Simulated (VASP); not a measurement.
# C in VASP: single point with PBE+D3(BJ)

Aim: the single point of C with PBE+D3(BJ).

All numbers are computed with VASP 6.6.1; they aren't measurements. Logs are shortened: lines on timing, memory, paths and dates and some standing lists are left out, and cuts for length are marked.

### 1 The cell of the first run

The cell holds a slab with vacuum, 4 atoms: a = 2.465 Å, b = 2.465 Å, c = 32.744 Å, α = 90.00°, β = 90.00°, γ = 120.00°.

### 2 Single point, PBE+D3(BJ) (a layer taken out of the bulk)

INCAR

```
SYSTEM = C
PREC = Accurate
ENCUT = 520
EDIFF = 1E-6
ISMEAR = 0
SIGMA = 0.1
LREAL = .FALSE.
LASPH = .TRUE.
NELM = 120
ALGO = Normal
ISIF = 2
LWAVE = .FALSE.
LCHARG = .FALSE.
LDIPOL = .TRUE.
IDIPOL = 3
DIPOL = 0.5 0.5 0.500
GGA = PE
IVDW = 12
NBANDS = 16
GGA_COMPAT = .FALSE.
NELMDL = -8
```

KPOINTS

```
Automatic mesh
0
G
  9 9 1
  0 0 0
```

POSCAR

```
C
1.0
    2.4649740435      0.0000000000      0.0000000000
   -1.2324870217      2.1347301413      0.0000000000
    0.0000000000      0.0000000000     32.7441729557
C
4
Direct
    0.0000000000      0.0000000000      0.4485086021
    0.6666666667      0.3333333333      0.4485086021
    0.0000000000      0.0000000000      0.5514913979
    0.3333333333      0.6666666667      0.5514913979
```

Potentials or basis: VASP PAW PBE potentials, release 64 (C).

On the command line:

```bash
cat potpaw_PBE.64/C/POTCAR > POTCAR
mpirun -np 1 vasp_std > vasp.out
```

OUTCAR:

```text
SYSTEM = C
   PREC = Accurate
   ENCUT = 520
   EDIFF = 1E-6
   ISMEAR = 0
   LREAL = .FALSE.
   LASPH = .TRUE.
   NELM = 120
   ISIF = 2
   GGA = PE
   IVDW = 12
   NELMDL = -8
 IVDW          = 12

 ion  position               nearest neighbor table
   1  0.000  0.000  0.449-   2 1.42   2 1.42   2 1.42
   2  0.667  0.333  0.449-   1 1.42   1 1.42   1 1.42
   3  0.000  0.000  0.551-   4 1.42   4 1.42   4 1.42
   4  0.333  0.667  0.551-   3 1.42   3 1.42   3 1.42

  LATTYP: Found a hexagonal cell.
 ALAT       =     2.4649740435
 C/A-ratio  =    13.2837800228

  Lattice vectors:

 A1 = (   2.4649740435,   0.0000000000,   0.0000000000)
 A2 = (  -1.2324870217,   2.1347301413,   0.0000000000)
 A3 = (   0.0000000000,   0.0000000000,  32.7441729557)

Analysis of symmetry for initial positions (statically):
=====================================================================
 Subroutine PRICEL returns:
 Original cell was already a primitive cell.

 Routine SETGRP: Setting up the symmetry group for a
 hexagonal supercell.

 Subroutine GETGRP returns: Found 12 space group operations
 (whereof 12 operations were pure point group operations)
 out of a pool of 24 trial point group operations.

The static configuration has the point symmetry D_3d.

Analysis of symmetry for dynamics (positions and initial velocities):
=====================================================================
 Subroutine PRICEL returns:
 Original cell was already a primitive cell.

 Routine SETGRP: Setting up the symmetry group for a
 hexagonal supercell.

 Subroutine GETGRP returns: Found 12 space group operations
 (whereof 12 operations were pure point group operations)
 out of a pool of 24 trial point group operations.

The dynamic configuration has the point symmetry D_3d.

 Subroutine INISYM returns: Found 12 space group operations
 (whereof 12 operations are pure point group operations),
 and found     1 'primitive' translations

----------------------------------------------------------------------------------------

                                     Primitive cell

  volume of cell :     172.3016

  direct lattice vectors                    reciprocal lattice vectors
     2.464974043  0.000000000  0.000000000     0.405683785  0.234221642  0.000000000
    -1.232487022  2.134730141  0.000000000     0.000000000  0.468443285  0.000000000
[... 82 lines left out ...]
   ISIF   =      2    stress and relaxation
   ISYM   =      2    0-nonsym 1-usesym 2-fastsym
   POTIM  = 0.5000    time-step for ionic-motion
   TEBEG  =    0.0;   TEEND  =   0.0 temperature during run
   PSTRESS=    0.0 pullay stress
   NELECT =      16.0000    total number of electrons
   NUPDOWN=      -1.0000    fix difference up-down
   EMIN   =  10.00;   EMAX   =-10.00  energy-range for DOS
   EFERMI =   0.00;   METHOD = LEGACY
   ISMEAR =     0;   SIGMA  =   0.10  broadening in eV -4-tet -1-fermi 0-gaus
   EFERMI_NEDOS =   21; number of points for ismear=-14 and -15
   IALGO  =     38    algorithm
   IMIX   =      4    mixing-type and parameters
     AMIX     =   0.40;   BMIX     =  1.00
     AMIX_MAG =   1.60;   BMIX_MAG =  1.00
  volume/ion in A,a.u.               =      43.08       290.69
  Fermi-wavevector in a.u.,A,eV,Ry     =   0.741342  1.400932  7.477590  0.549587
  Thomas-Fermi vector in A             =   1.835959
   LORBIT       =      0    0 simple, 1 ext, 2 COOP (PROOUT), +10 PAW based schemes
   GGA     = PE    functional components
   LHFCALC =     F    Hartree Fock is set to
   AEXX    =    0.0000 exact exchange contribution
   IVDW    =    12    specifies the selected vdW correction
   LEPSILON=     F    determine dielectric tensor
   LRPA    =     F    only Hartree local field effects (RPA)
 non-spin polarized calculation
 Gauss-broadening in eV      SIGMA  =   0.10
  energy-cutoff  :      520.00
  volume of cell :      172.30
 maximum number of plane-waves:      4698
   NGX =  9   NGY =  9   NGZ =121

 number of electron      15.9999995 magnetization

 dipolmoment           0.000000      0.000000     -0.000000 electrons x Angstroem

 Free energy of the ion-electron system (eV)
  ---------------------------------------------------
  ext. energy  EPLUGINS =         0.00000000
  ---------------------------------------------------
  free energy    TOTEN  =       -36.85858908 eV

  energy without entropy =      -36.85580288  energy(sigma->0) =      -36.85719598

 E-fermi :  -2.4373     XC(G=0):  -2.4156

 val. band max:       -2.4372563550   @ k =   0.3333   0.3333   0.0000
 cond. band min:      -2.1004455178   @ k =   0.3333   0.3333   0.0000
 fundamental gap:      0.3368108373
 Fermi energy:        -2.4372561276

 k-point     1 :       0.0000    0.0000    0.0000
  band No.  band energies     occupation
      1     -22.0268      2.00000
      2     -21.8821      2.00000
      3     -10.5128      2.00000
      4      -9.5640      2.00000
      5      -5.4679      2.00000
      6      -5.4679      2.00000
[... 205 lines left out ...]
      3     -15.0235      2.00000
      4     -14.9801      2.00000
      5     -12.9876      2.00000
      6     -12.9876      2.00000
[... 8 lines left out ...]
     15      10.5221      0.00000
     16      11.2801      0.00000

------------------------ aborting loop because EDIFF is reached ----------------------------------------

 vacuum level on the upper side and lower side of the slab       (xc-potential included)        -0.009        -0.009

 Edisp (eV)   -0.47714

 E8    (eV) :    -0.1428

  FORCE on cell =-STRESS in cart. coord.  units (eV):
  Direction    XX          YY          ZZ          XY          YZ          ZX
  --------------------------------------------------------------------------------------
  -------------------------------------------------------------------------------------
  Total       0.23208     0.23208    -0.03801     0.00000     0.00000    -0.00000
  in kB       2.15803     2.15803    -0.35346     0.00000     0.00000    -0.00000
  external pressure =        1.32 kB  Pullay stress =        0.00 kB

 VOLUME and BASIS-vectors are now :
 -----------------------------------------------------------------------------
  energy-cutoff  :      520.00
  volume of cell :      172.30
      direct lattice vectors                 reciprocal lattice vectors
     2.464974043  0.000000000  0.000000000     0.405683785  0.234221642  0.000000000
    -1.232487022  2.134730141  0.000000000     0.000000000  0.468443285  0.000000000
     0.000000000  0.000000000 32.744172956     0.000000000  0.000000000  0.030539785

 POSITION                                       TOTAL-FORCE (eV/Angst)
 -----------------------------------------------------------------------------------
      0.00000      0.00000     14.68604         0.000000     -0.000000      0.021489
      1.23249      0.71158     14.68604         0.000000      0.000000     -0.016411
      0.00000      0.00000     18.05813        -0.000000      0.000000     -0.021489
     -0.00000      1.42315     18.05813         0.000000      0.000000      0.016411
 -----------------------------------------------------------------------------------
    total drift:                               -0.000000      0.000000      0.000000

  FREE ENERGIE OF THE ION-ELECTRON SYSTEM (eV)
  ---------------------------------------------------
  free  energy   TOTEN  =       -37.3357319422 eV

  energy  without entropy=      -37.3329457465  energy(sigma->0) =      -37.33433884

 vacuum level on the upper side and lower side of the slab         1.830         1.830
```

It took 53 s on 1 thread of Intel Xeon 8481C, shared host; peak memory 0.26 GiB.

What came out:

```yaml
Free_energy: -37.3357 eV
Largest_force: 0.021 eV/Å
Band_gap_on_the_k_mesh: zero (filled and empty bands touch)
Dispersion_energy_per_atom: -0.119 eV
```

Forces in eV/Å, atoms in the order of the input:
```
C    0.000  0.000  0.021
C    0.000  0.000 -0.016
C    0.000  0.000 -0.021
C    0.000  0.000  0.016
```

Caveat: the cell differs from its parent crystal (a layer taken out of the bulk).

The gap in the log of VASP goes by the Fermi energy; the results here count the filled bands.